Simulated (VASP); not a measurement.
**CrSi6Mo2: single point with PBE**

CrSi6Mo2:

```
CELL_PARAMETERS angstrom
0.00000 3.88824 6.73571
2.24964 0.00000 6.73571
2.24964 3.88824 0.00000
ATOMIC_POSITIONS crystal
Cr 0.50000 0.50000 0.50000
Si 0.17213 0.49990 0.50010
Si 0.50010 0.82787 0.17213
Si 0.83485 0.16515 0.83485
Si 0.49990 0.17213 0.82787
Si 0.82787 0.50010 0.49990
Si 0.16515 0.83485 0.16515
Mo 0.83399 0.83399 0.16601
Mo 0.16601 0.16601 0.83399
```

- Program: VASP 6.6.1
- Task: single point
- Functional: PBE
- Potentials or basis: VASP PAW PBE potentials, release 64 (Cr_pv, Si, Mo_sv)
- Cutoff: 520 eV
- k mesh: 10 × 10 × 10
- Occupations: gaussian, width 0.1 eV
- Spin: no spin polarisation
- Dipole correction: no
- k mesh for the DOS: 15 × 15 × 15
- Occupations for the DOS: tetrahedron
- Further INCAR settings: ALGO = Fast; EDIFF = 1e-07

```json
{
  "Valence electrons inside the program's atomic spheres": "Cr 10.95; Si 1.62, 1.61 (each value once); Mo 12.71"
}
```

Levels at points of the mesh, in eV from the Fermi level:
```
           k point  band 29  band 30  band 31  band 32  band 33  band 34  band 35  band 36
(0.00, 0.00, 0.00)    -2.24    -1.78    -1.59     0.21     2.18     2.24     2.28     2.43
```

Run time: 110 min on 1 thread of Oxide Virtual Turin-like Processor, with other jobs on the host, peak memory 1.8 GiB.

Caveat: the run has no spin polarisation. Spin polarisation is off, so any magnetic state and its effect on volume and gap are missing.
